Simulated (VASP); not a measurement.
# RbTeI3 (Pm-3m) in VASP: single point with r2SCAN

Aim: the single point of RbTeI3 with r2SCAN.

All numbers are computed with VASP 6.6.1; they aren't measurements. Logs are shortened: lines on timing, memory, paths and dates and some standing lists are left out, and cuts for length are marked.

## (1) The cell of the first run

It takes space group Pm-3m (No. 221, cubic). Conventional cell: a = 6.175 Å, b = 6.175 Å, c = 6.175 Å, α = 90.00°, β = 90.00°, γ = 90.00°. Te (site symmetry m-3m) has 6 I at 3.09 Å within 4.1 Å. Rb (site symmetry m-3m) has 12 I at 4.37 Å and 8 Te at 5.35 Å within 5.7 Å. Within 4.1 Å of I (site symmetry 4/mmm) lie 2 Te at 3.09 Å.

## (2) Single point, r2SCAN

Input file POSCAR:

```
RbTeI3
1.0
    6.1751640000      0.0000000000      0.0000000000
    0.0000000000      6.1751640000      0.0000000000
    0.0000000000      0.0000000000      6.1751640000
Te Rb I
1 1 3
Direct
    0.0000000000      0.0000000000      0.0000000000
    0.5000000000      0.5000000000      0.5000000000
    0.5000000000      0.0000000000      0.0000000000
    0.0000000000      0.5000000000      0.0000000000
    0.0000000000      0.0000000000      0.5000000000
```

Input file INCAR.step1:

```
SYSTEM = RbTeI3
ALGO = Normal ; EDIFF = 1E-5
ENCUT = 550 ; GGA = PE
GGA_COMPAT = .False. ; ISMEAR = 1
LASPH = .True. ; LCHARG = .False.
LREAL = .False. ; LWAVE = .True.
NBANDS = 26 ; NELM = 120
PREC = Accurate ; SIGMA = 0.0395
```

Input file INCAR.step2:

```
SYSTEM = RbTeI3
ALGO = Normal ; EDIFF = 1E-6
ENCUT = 550 ; GGA_COMPAT = .False.
ISIF = 2 ; ISMEAR = 1
ISTART = 1 ; LASPH = .True.
LCHARG = .False. ; LMIXTAU = .True.
LREAL = .False. ; LWAVE = .False.
METAGGA = R2SCAN ; NBANDS = 26
NELM = 120 ; PREC = Accurate
SIGMA = 0.0395
```

Input file KPOINTS:

```
k-points
0
Gamma
  4 4 4
  0 0 0
```

Potentials or basis: VASP PAW PBE potentials, release 64 (Te, Rb_sv, I).

Command:

```bash
> cat potpaw_PBE.64/Te/POTCAR potpaw_PBE.64/Rb_sv/POTCAR potpaw_PBE.64/I/POTCAR > POTCAR
> cp INCAR.step1 INCAR
> mpirun -np 1 vasp_std > vasp.out
> cp INCAR.step2 INCAR
> mpirun -np 1 vasp_std > vasp.out
```

OUTCAR:

```text
SYSTEM = RbTeI3
   EDIFF = 1E-6
   ENCUT = 550
   ISIF = 2
   ISMEAR = 1
   ISTART = 1
   LASPH = .True.
   LREAL = .False.
   METAGGA = R2SCAN
   NELM = 120
   PREC = Accurate

 ion  position               nearest neighbor table
   1  0.000  0.000  0.000-   3 3.09   4 3.09   5 3.09   5 3.09   4 3.09   3 3.09
   2  0.500  0.500  0.500-   3 4.37   4 4.37   5 4.37   3 4.37   4 4.37   3 4.37   5 4.37   3 4.37
                             4 4.37   5 4.37   4 4.37   5 4.37
   3  0.500  0.000  0.000-   1 3.09   1 3.09   2 4.37   2 4.37   2 4.37   2 4.37
   4  0.000  0.500  0.000-   1 3.09   1 3.09   2 4.37   2 4.37   2 4.37   2 4.37
   5  0.000  0.000  0.500-   1 3.09   1 3.09   2 4.37   2 4.37   2 4.37   2 4.37

  LATTYP: Found a simple cubic cell.
 ALAT       =     6.1751640000

  Lattice vectors:

 A1 = (   6.1751640000,   0.0000000000,   0.0000000000)
 A2 = (   0.0000000000,   6.1751640000,   0.0000000000)
 A3 = (   0.0000000000,   0.0000000000,   6.1751640000)

Analysis of symmetry for initial positions (statically):
=====================================================================
 Subroutine PRICEL returns:
 Original cell was already a primitive cell.

 Routine SETGRP: Setting up the symmetry group for a
 simple cubic supercell.

 Subroutine GETGRP returns: Found 48 space group operations
 (whereof 48 operations were pure point group operations)
 out of a pool of 48 trial point group operations.

The static configuration has the point symmetry O_h .

Analysis of symmetry for dynamics (positions and initial velocities):
=====================================================================
 Subroutine PRICEL returns:
 Original cell was already a primitive cell.

 Routine SETGRP: Setting up the symmetry group for a
 simple cubic supercell.

 Subroutine GETGRP returns: Found 48 space group operations
 (whereof 48 operations were pure point group operations)
 out of a pool of 48 trial point group operations.

The dynamic configuration has the point symmetry O_h .

 Subroutine INISYM returns: Found 48 space group operations
 (whereof 48 operations are pure point group operations),
 and found     1 'primitive' translations

----------------------------------------------------------------------------------------

                                     Primitive cell
[... 81 lines left out ...]
   NELM   =    120;   NELMIN=  2; NELMDL=  0     # of ELM steps
   EDIFF  = 0.1E-05   stopping-criterion for ELM
   LREAL  =      F    real-space projection
   EDIFFG = 0.1E-04   stopping-criterion for IOM
   NSW    =      0    number of steps for IOM
   IBRION =     -1    ionic relax: 0-MD 1-quasi-New 2-CG
   NFREE  =      0    steps in history (QN), initial steepest desc. (CG)
   ISIF   =      2    stress and relaxation
   ISYM   =      2    0-nonsym 1-usesym 2-fastsym
   POTIM  = 0.5000    time-step for ionic-motion
   TEBEG  =    0.0;   TEEND  =   0.0 temperature during run
   PSTRESS=    0.0 pullay stress
   NELECT =      36.0000    total number of electrons
   NUPDOWN=      -1.0000    fix difference up-down
   EMIN   =  10.00;   EMAX   =-10.00  energy-range for DOS
   EFERMI =   0.00;   METHOD = LEGACY
   ISMEAR =     1;   SIGMA  =   0.04  broadening in eV -4-tet -1-fermi 0-gaus
   EFERMI_NEDOS =   21; number of points for ismear=-14 and -15
   IALGO  =     38    algorithm
   IMIX   =      4    mixing-type and parameters
     AMIX     =   0.40;   BMIX     =  1.00
     AMIX_MAG =   1.60;   BMIX_MAG =  1.00
  volume/ion in A,a.u.               =      47.10       317.81
  Fermi-wavevector in a.u.,A,eV,Ry     =   0.875374  1.654218 10.425877  0.766280
  Thomas-Fermi vector in A             =   1.995036
   LORBIT       =      0    0 simple, 1 ext, 2 COOP (PROOUT), +10 PAW based schemes
   METAGGA = R2SCAN    functional components
   LHFCALC =     F    Hartree Fock is set to
   AEXX    =    0.0000 exact exchange contribution
   IVDW    =     0    specifies the selected vdW correction
   LEPSILON=     F    determine dielectric tensor
   LRPA    =     F    only Hartree local field effects (RPA)
 non-spin polarized calculation
 Methfessel and Paxton  Order N= 1 SIGMA  =   0.04
  energy-cutoff  :      550.00
  volume of cell :      235.48
 maximum number of plane-waves:      6931
 NGX is ok and might be reduce to    48

 number of electron      35.9999996 magnetization

 Free energy of the ion-electron system (eV)
  ---------------------------------------------------
  ext. energy  EPLUGINS =         0.00000000
  ---------------------------------------------------
  free energy    TOTEN  =      -116.40920923 eV

  energy without entropy =     -116.40891205  energy(sigma->0) =     -116.40911017

 E-fermi :   3.1356     XC(G=0):  -7.6976

 val. band max:        3.0952298950   @ k =   0.5000   0.2500   0.2500
 cond. band min:       3.1476867209   @ k =   0.2500   0.2500   0.2500
 fundamental gap:      0.0524568260
 Fermi energy:         3.1356177104

 k-point     1 :       0.0000    0.0000    0.0000
  band No.  band energies     occupation
      1     -26.2993      2.00000
      2     -11.9336      2.00000
      3     -10.5993      2.00000
      4     -10.5993      2.00000
      5      -9.8080      2.00000
      6      -9.8080      2.00000
[... 279 lines left out ...]
     25       8.8997      0.00000
     26       8.8997      0.00000

------------------------ aborting loop because EDIFF is reached ----------------------------------------

  FORCE on cell =-STRESS in cart. coord.  units (eV):
  Direction    XX          YY          ZZ          XY          YZ          ZX
  --------------------------------------------------------------------------------------
  -------------------------------------------------------------------------------------
  Total       -0.0258902     -0.0258902     -0.0258902      0.0000000     -0.0000000     -0.0000000
  in kB       -0.1761572     -0.1761572     -0.1761572      0.0000000     -0.0000000     -0.0000000
  external PRESSURE =      -0.1761572 kB  Pullay stress =       0.0000000 kB

 VOLUME and BASIS-vectors are now :
 -----------------------------------------------------------------------------
  energy-cutoff  :      550.00
  volume of cell :      235.48
      direct lattice vectors                 reciprocal lattice vectors
     6.175164000  0.000000000  0.000000000     0.161939019  0.000000000  0.000000000
     0.000000000  6.175164000  0.000000000     0.000000000  0.161939019  0.000000000
     0.000000000  0.000000000  6.175164000     0.000000000  0.000000000  0.161939019

 POSITION                                       TOTAL-FORCE (eV/Angst)
 -----------------------------------------------------------------------------------
      0.00000      0.00000      0.00000         0.000000      0.000000      0.000000
      3.08758      3.08758      3.08758         0.000000      0.000000      0.000000
      3.08758      0.00000      0.00000         0.000000      0.000000      0.000000
      0.00000      3.08758      0.00000         0.000000      0.000000      0.000000
      0.00000      0.00000      3.08758         0.000000      0.000000      0.000000
 -----------------------------------------------------------------------------------
    total drift:                                0.000000     -0.000000      0.000000

  FREE ENERGIE OF THE ION-ELECTRON SYSTEM (eV)
  ---------------------------------------------------
  free  energy   TOTEN  =      -116.4092092323 eV

  energy  without entropy=     -116.4089120525  energy(sigma->0) =     -116.40911017
```

Wall time 3.2 min (1 thread of Intel Xeon (Emerald Rapids), shared host); peak memory 0.4 GiB.

Results:

```
Free energy            : -116.4092 eV
Pressure               : 0.0 GPa
Band gap on the k mesh : zero (bands 18 and 19 overlap by 4.19 eV)
```

Caveat: the PAW data sets were made with another functional, which shifts forces and pressure a little; spin-orbit coupling is left out, which moves the levels of the heavy elements.

The gap in the log of VASP goes by the Fermi energy; the results here count the filled bands.